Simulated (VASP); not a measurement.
# N2 in VASP: single point with PBEsol

Aim: the single point of N2 with PBEsol.

Program: VASP 6.6.1. These are calculated values, not measurements. Logs are shortened: lines on timing, memory, paths and dates and some standing lists are left out, and cuts for length are marked.

**1. The cell of the first run**

The cell holds a molecule in a box, 2 atoms: a = 9.000 Å, b = 9.500 Å, c = 10.000 Å, α = 90.00°, β = 90.00°, γ = 90.00°.

**2. Single point, PBEsol**

The input, INCAR:

```
  PREC = Accurate
  ENCUT = 520
  EDIFF = 1E-6
  ISMEAR = 1
  SIGMA = 0.02
  LREAL = F
  LASPH = T
  NELM = 120
  ALGO = Normal
  ISIF = 2
  LWAVE = F
  LCHARG = T
  GGA = PS
  LELF = T
  LVHAR = T
  NBANDS = 12
  GGA_COMPAT = F
  NELMDL = -8
```

The input, KPOINTS:

```
regular mesh
0
Gamma
  1 1 1
```

The input, POSCAR:

```
N
1.0
    9.0000000000      0.0000000000      0.0000000000
    0.0000000000      9.5000000000      0.0000000000
    0.0000000000      0.0000000000     10.0000000000
N
2
Direct
    0.5000000000      0.5000000000      0.4450048358
    0.5000000000      0.5000000000      0.5549951642
```

Potentials or basis: VASP PAW PBE potentials, release 64 (N).

Command:

```sh
> cat potpaw_PBE.64/N/POTCAR > POTCAR
> mpirun -np 1 vasp_gam > vasp.out
```

OUTCAR:

```text
PREC = Accurate
   ENCUT = 520
   EDIFF = 1E-6
   ISMEAR = 1
   LREAL = F
   LASPH = T
   NELM = 120
   ISIF = 2
   GGA = PS
   NELMDL = -8

 ion  position               nearest neighbor table
   1  0.500  0.500  0.445-   2 1.10
   2  0.500  0.500  0.555-   1 1.10

  LATTYP: Found a simple orthorhombic cell.
 ALAT       =     9.0000000000
 B/A-ratio  =     1.0555555556
 C/A-ratio  =     1.1111111111

  Lattice vectors:

 A1 = (   9.0000000000,   0.0000000000,   0.0000000000)
 A2 = (   0.0000000000,   9.5000000000,   0.0000000000)
 A3 = (   0.0000000000,   0.0000000000,  10.0000000000)

Analysis of symmetry for initial positions (statically):
=====================================================================
 Subroutine PRICEL returns:
 Original cell was already a primitive cell.

 Routine SETGRP: Setting up the symmetry group for a
 simple orthorhombic supercell.

 Subroutine GETGRP returns: Found  8 space group operations
 (whereof  8 operations were pure point group operations)
 out of a pool of  8 trial point group operations.

The static configuration has the point symmetry D_2h.

Analysis of symmetry for dynamics (positions and initial velocities):
=====================================================================
 Subroutine PRICEL returns:
 Original cell was already a primitive cell.

 Routine SETGRP: Setting up the symmetry group for a
 simple orthorhombic supercell.

 Subroutine GETGRP returns: Found  8 space group operations
 (whereof  8 operations were pure point group operations)
 out of a pool of  8 trial point group operations.

The dynamic configuration has the point symmetry D_2h.

 Subroutine INISYM returns: Found  8 space group operations
 (whereof  8 operations are pure point group operations),
 and found     1 'primitive' translations

----------------------------------------------------------------------------------------

                                     Primitive cell

  volume of cell :     855.0000

  direct lattice vectors                    reciprocal lattice vectors
     9.000000000  0.000000000  0.000000000     0.111111111  0.000000000  0.000000000
     0.000000000  9.500000000  0.000000000     0.000000000  0.105263158  0.000000000
     0.000000000  0.000000000 10.000000000     0.000000000  0.000000000  0.100000000

  length of vectors
     9.000000000  9.500000000 10.000000000     0.111111111  0.105263158  0.100000000

  position of ions in fractional coordinates (direct lattice)
     0.500000000  0.500000000  0.445004836
     0.500000000  0.500000000  0.554995164

  ion indices of the primitive-cell ions
   primitive index   ion index
                 1           1
                 2           2

----------------------------------------------------------------------------------------

 KPOINTS: regular mesh

Automatic generation of k-mesh.
 Grid dimensions read from file:
 generate k-points for:    1    1    1

 Generating k-lattice:

  Cartesian coordinates                     Fractional coordinates (reciprocal lattice)
     0.111111111  0.000000000  0.000000000     1.000000000  0.000000000  0.000000000
     0.000000000  0.105263158  0.000000000     0.000000000  1.000000000  0.000000000
     0.000000000  0.000000000  0.100000000     0.000000000  0.000000000  1.000000000

  Length of vectors
     0.111111111  0.105263158  0.100000000

  Shift w.r.t. Gamma in fractional coordinates (k-lattice)
     0.000000000  0.000000000  0.000000000

 Subroutine IBZKPT returns following result:
 ===========================================

 Found      1 irreducible k-points:

 Following reciprocal coordinates:
            Coordinates               Weight
  0.000000  0.000000  0.000000      1.000000
   k-points           NKPTS =      1   k-points in BZ     NKDIM =      1   number of bands    NBANDS=     12
   number of dos      NEDOS =    301   number of ions     NIONS =      2
   total plane-waves  NPLWV = 403200
   dimension x,y,z NGX =    70 NGY =   72 NGZ =   80
   dimension x,y,z NGXF=   140 NGYF=  144 NGZF=  160
   ions per type =               2
   NGX,Y,Z   is equivalent  to a cutoff of  12.93, 12.60, 13.30 a.u.
   NGXF,Y,Z  is equivalent  to a cutoff of  25.86, 25.20, 26.60 a.u.
 SYSTEM =  unknown system
   PREC   = accura    normal or accurate (medium, high low for compatibility)
   ISTART =      0    job   : 0-new  1-cont  2-samecut
   ICHARG =      2    charge: 1-file 2-atom 10-const
   ISPIN  =      1    spin polarized calculation?
   LNONCOLLINEAR =      F non collinear calculations
   LSORBIT =      F    spin-orbit coupling
   LASPH  =      T    aspherical Exc in radial PAW
   ENCUT  =  520.0 eV  38.22 Ry    6.18 a.u.  16.73 17.66 18.59*2*pi/ulx,y,z
   NELM   =    120;   NELMIN=  2; NELMDL= -8     # of ELM steps
   EDIFF  = 0.1E-05   stopping-criterion for ELM
   LREAL  =      F    real-space projection
   EDIFFG = 0.1E-04   stopping-criterion for IOM
   NSW    =      0    number of steps for IOM
   IBRION =     -1    ionic relax: 0-MD 1-quasi-New 2-CG
   NFREE  =      0    steps in history (QN), initial steepest desc. (CG)
   ISIF   =      2    stress and relaxation
   ISYM   =      2    0-nonsym 1-usesym 2-fastsym
   POTIM  = 0.5000    time-step for ionic-motion
   TEBEG  =    0.0;   TEEND  =   0.0 temperature during run
   PSTRESS=    0.0 pullay stress
   NELECT =      10.0000    total number of electrons
   NUPDOWN=      -1.0000    fix difference up-down
   EMIN   =  10.00;   EMAX   =-10.00  energy-range for DOS
   EFERMI =   0.00;   METHOD = LEGACY
   ISMEAR =     1;   SIGMA  =   0.02  broadening in eV -4-tet -1-fermi 0-gaus
   EFERMI_NEDOS =   21; number of points for ismear=-14 and -15
   IALGO  =     38    algorithm
   IMIX   =      4    mixing-type and parameters
     AMIX     =   0.40;   BMIX     =  1.00
     AMIX_MAG =   1.60;   BMIX_MAG =  1.00
  volume/ion in A,a.u.               =     427.50      2884.91
  Fermi-wavevector in a.u.,A,eV,Ry     =   0.371609  0.702239  1.878872  0.138093
  Thomas-Fermi vector in A             =   1.299861
   LORBIT       =      0    0 simple, 1 ext, 2 COOP (PROOUT), +10 PAW based schemes
   GGA     = PS    functional components
   LHFCALC =     F    Hartree Fock is set to
   AEXX    =    0.0000 exact exchange contribution
   IVDW    =     0    specifies the selected vdW correction
   LEPSILON=     F    determine dielectric tensor
   LRPA    =     F    only Hartree local field effects (RPA)
 non-spin polarized calculation
 Methfessel and Paxton  Order N= 1 SIGMA  =   0.02
  energy-cutoff  :      520.00
  volume of cell :      855.00
 maximum number of plane-waves:     11510
 NGX is ok and might be reduce to    70
   NGX = 33   NGY = 35   NGZ = 37

 number of electron      10.0000000 magnetization

 Free energy of the ion-electron system (eV)
  ---------------------------------------------------
  ext. energy  EPLUGINS =         0.00000000
  ---------------------------------------------------
  free energy    TOTEN  =       -17.04931274 eV

  energy without entropy =      -17.05047232  energy(sigma->0) =      -17.04969926

 E-fermi :  -9.9717     XC(G=0):  -0.6709

 val. band max:       -9.9885639055   @ k =   0.0000   0.0000   0.0000
 cond. band min:      -1.7995625477   @ k =   0.0000   0.0000   0.0000
 fundamental gap:      8.1890013578
 Fermi energy:        -9.9717262612

 k-point     1 :       0.0000    0.0000    0.0000
  band No.  band energies     occupation
      1     -28.1741      2.00000
      2     -13.1915      2.00000
      3     -11.4969      2.00000
      4     -11.4969      2.00000
      5      -9.9886      2.00000
      6      -1.7996      0.00000
      7      -1.7991      0.00000
      8      -0.1608      0.00000
      9       1.2333      0.00000
     10       1.3079      0.00000
     11       1.3145      0.00000
     12       1.5558      0.00000

------------------------ aborting loop because EDIFF is reached ----------------------------------------

  FORCE on cell =-STRESS in cart. coord.  units (eV):
  Direction    XX          YY          ZZ          XY          YZ          ZX
  --------------------------------------------------------------------------------------
  -------------------------------------------------------------------------------------
  Total       -0.0588997     -0.0571497      1.9759665      0.0000000      0.0000000      0.0000000
  in kB       -0.1103716     -0.1070924      3.7027470      0.0000000      0.0000000      0.0000000
  external PRESSURE =       1.1617610 kB  Pullay stress =       0.0000000 kB

 VOLUME and BASIS-vectors are now :
 -----------------------------------------------------------------------------
  energy-cutoff  :      520.00
  volume of cell :      855.00
      direct lattice vectors                 reciprocal lattice vectors
     9.000000000  0.000000000  0.000000000     0.111111111  0.000000000  0.000000000
     0.000000000  9.500000000  0.000000000     0.000000000  0.105263158  0.000000000
     0.000000000  0.000000000 10.000000000     0.000000000  0.000000000  0.100000000

 POSITION                                       TOTAL-FORCE (eV/Angst)
 -----------------------------------------------------------------------------------
      4.50000      4.75000      4.45005         0.000000      0.000000     -1.879943
      4.50000      4.75000      5.54995         0.000000      0.000000      1.879943
 -----------------------------------------------------------------------------------
    total drift:                                0.000000      0.000000      0.000000

  FREE ENERGIE OF THE ION-ELECTRON SYSTEM (eV)
  ---------------------------------------------------
  free  energy   TOTEN  =       -17.0493127380 eV

  energy  without entropy=      -17.0504723190  energy(sigma->0) =      -17.04969926
```

It took 2.7 min on 1 thread of Intel Xeon 8259CL, shared host; peak memory 0.75 GiB.

Results:

| Property | Result |
| --- | --- |
| Free energy | -17.0493 eV |
| Largest force | 1.880 eV/Å |
| Gap between the frontier levels | 8.19 eV |

Forces in eV/Å, atoms in the order of the input:
```
N    0.000  0.000 -1.880
N    0.000  0.000  1.880
```

Levels at points of the mesh, in eV from the valence-band top:
```
           k point  band 3  band 4  band 5  band 6  band 7  band 8
(0.00, 0.00, 0.00)   -1.51   -1.51    0.00    8.19    8.19    9.83
```

Caveat: the standard files for N, O and F lose accuracy on very short bonds; the PAW data sets were made with another functional, which shifts forces and pressure a little.
